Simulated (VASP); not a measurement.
Set up this calculation in VASP 6.6.1, as the native input.

| Property | Result |
| --- | --- |
| Task | single point |
| Functional | PBEsol |
| Potentials or basis | VASP PAW PBE potentials, release 64 (C_h) |
| Cutoff | 1000 eV |
| k mesh | 6 × 6 × 6 |
| Occupations | gaussian, width 0.05 eV |
| Spin | no spin polarisation |
| Dipole correction | no |
| Further INCAR settings | LREAL = Auto; ALGO = Normal; EDIFF = 1e-06; NBANDS = 43 |

The structure of C (a cell with a defect) lies in POSCAR:

```
C
1.0
    0.0000000000      3.5537981836     -3.5537981836
   -3.5537981836      0.0000000000     -3.5537981836
   -3.5537981836      3.5537981836      0.0000000000
C
15
Direct
    0.2500000000      0.7500000000      0.2500000000
    0.7500000000      0.2500000000      0.2500000000
    0.2500000000      0.2500000000      0.2500000000
    0.7500000000      0.7500000000      0.7500000000
    0.2500000000      0.7500000000      0.7500000000
    0.7500000000      0.2500000000      0.7500000000
    0.2500000000      0.2500000000      0.7500000000
    0.8750000000      0.3750000000      0.3750000000
    0.3750000000      0.3750000000      0.3750000000
    0.8638534069      0.8638534069      0.3035431863
    0.3750000000      0.8750000000      0.3750000000
    0.8750000000      0.3750000000      0.8750000000
    0.3750000000      0.3750000000      0.8750000000
    0.8750000000      0.8750000000      0.8750000000
    0.3750000000      0.8750000000      0.8750000000
```

This cell differs from its parent crystal: atoms taken out, atom 10 moved 0.250 of the way to it and -0.175 Å across, host rigid.

These files were run (other wordings do the same):

INCAR

```
PREC     = Accurate       # precision mode
ENCUT    = 1000           # plane-wave cutoff, eV
EDIFF    = 1E-6           # SCF threshold, eV
ISMEAR   = 0              # smearing method
SIGMA    = 0.05           # smearing width, eV
LREAL    = Auto         
LASPH    = T              # aspherical terms in the spheres
NELM     = 120            # most SCF steps
ALGO     = Normal         # electronic algorithm
ISIF     = 2              # what is computed and relaxed
LWAVE    = F              # write WAVECAR
LCHARG   = T              # write CHGCAR
GGA      = PS             # functional
LELF     = T              # ELF
LVHAR    = T            
NBANDS   = 43             # bands
GGA_COMPAT= F
```

KPOINTS

```
regular mesh
0
Gamma
  6 6 6
```

Potentials or basis: VASP PAW PBE potentials, release 64 (C_h).

Launch:

```console
$ cat potpaw_PBE.64/C_h/POTCAR > POTCAR
$ mpirun -np 1 vasp_std > vasp.out
```

Results of the run:

```
Pressure               : -10.1 GPa
Largest force          : 5.864 eV/Å
Band gap on the k mesh : zero (bands 30 and 31 overlap by 2.31 eV)
```

Caveat: the cell differs from its parent crystal (atoms taken out, atom 10 moved 0.250 of the way to it and -0.175 Å across, host rigid); the PAW data sets were made with another functional, which shifts forces and pressure a little.

Run time: 19 min on 1 thread of Intel(R) Xeon(R) Platinum 8488C (Sapphire Rapids), with other jobs on the host, peak memory 0.64 GiB.
